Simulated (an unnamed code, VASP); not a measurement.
**One calculation of MgF2, two programs**

File INCAR:

```
SYSTEM = MgF2
ALGO = Normal
EDIFF = 1E-6
ENCUT = 600
GGA = PE
GGA_COMPAT = .FALSE.
ISIF = 2
ISMEAR = -1
LASPH = .TRUE.
LCHARG = .FALSE.
LREAL = .FALSE.
LWAVE = .FALSE.
NBANDS = 25
NELM = 120
PREC = Accurate
SIGMA = 0.02
```

File KPOINTS:

```
k-points
0
G
  6 6 8
  0 0 0
```

POSCAR

```
MgF2
1.0
    4.6682361545      0.0000000000      0.0000000000
    0.0000000000      4.6682361545      0.0000000000
    0.0000000000      0.0000000000      3.0765728771
Mg F
2 4
Direct
    0.0000000000      0.0000000000      0.0000000000
    0.5000000000      0.5000000000      0.5000000000
    0.3035913716      0.3035913716      0.0000000000
    0.1964086284      0.8035913716      0.5000000000
    0.8035913716      0.1964086284      0.5000000000
    0.6964086284      0.6964086284      0.0000000000
```

Input for the unnamed code:

```yaml
crystal:
  lattice:
    - [4.6682361545, 0.0, 0.0]
    - [0.0, 4.6682361545, 0.0]
    - [0.0, 0.0, 3.0765728771]
  atoms:
    - { symbol: Mg, position: [0.0, 0.0, 0.0] }
    - { symbol: Mg, position: [0.5, 0.5, 0.5] }
    - { symbol: F, position: [0.3035913716, 0.3035913716, 0.0] }
    - { symbol: F, position: [0.1964086284, 0.8035913716, 0.5] }
    - { symbol: F, position: [0.8035913716, 0.1964086284, 0.5] }
    - { symbol: F, position: [0.6964086284, 0.6964086284, 0.0] }
kpoints:
  mp_grid: { grid: [6, 6, 8] }
  band_path:
    path:
      - [0.0, 0.0, 0.0]
      - [0.0, 0.5, 0.0]
      - [0.5, 0.5, 0.0]
      - [0.0, 0.0, 0.5]
      - [0.0, 0.5, 0.5]
      - [0.5, 0.5, 0.5]
    npoints: 1
hamiltonian:
  xc: pbe
scf:
  occupations: { method: fermi_dirac, width: 0.02 }
  n_extra_bands: 5
output:
  forces: true
  stress: true
  eigenvalues: true
```

Change from the starting cell: hydrostatic strain +1.0%.

Alike in both runs: task single point; functional PBE; k mesh 6 × 6 × 8; occupations fermi-dirac, width 0.02 eV; no spin polarisation.

|  | VASP | unnamed code |
| --- | --- | --- |
| version | VASP 6.6.1 | unnamed code |
| potentials or method | VASP PAW PBE potentials, release 64 (Mg, F) | plane waves, PAW |
| plane-wave cutoff (eV) | 600 | 420 |
| valence electrons in the cell | 32 | 48 |

|  | VASP | unnamed code | unnamed code less VASP |
| --- | --- | --- | --- |
| gap on the k mesh at the Fermi level (eV) | 6.92 | 6.96 | +0.039 |
| pressure (GPa) | 0.7 | 1.8 | +1.04 |
| traceless stress, the component that is largest in VASP (GPa) | 0.03 | 0.10 | +0.067 |
| rms of the force components (eV/Å) | 0.013 | 0.013 | +0.0007 |

Atom by atom the forces differ by 0.001 eV/Å (rms over components). VASP's potentials hold 32 valence electrons a cell and the unnamed code's 48, so a difference there can come from the potentials and not from the codes.

Run times:

|  | unnamed code | VASP |
| --- | --- | --- |
| wall time | 2 s | not given |
| run on | 2 threads | 1 core |
| processor | AMD EPYC 7R13 (Zen 3) | Intel Xeon Platinum 8488C (Sapphire Rapids) |
| launch command | `dft run input.yaml --threads 2 --pin off --max-ram 29491MiB --backend cpu --events-out ev --progress --plain --runs-dir out` | `mpirun -np 1 vasp_std > vasp.out` |

Each run was timed once on a shared host, so it is rough. A time includes anything else that the run computed. The unnamed code was a development build.
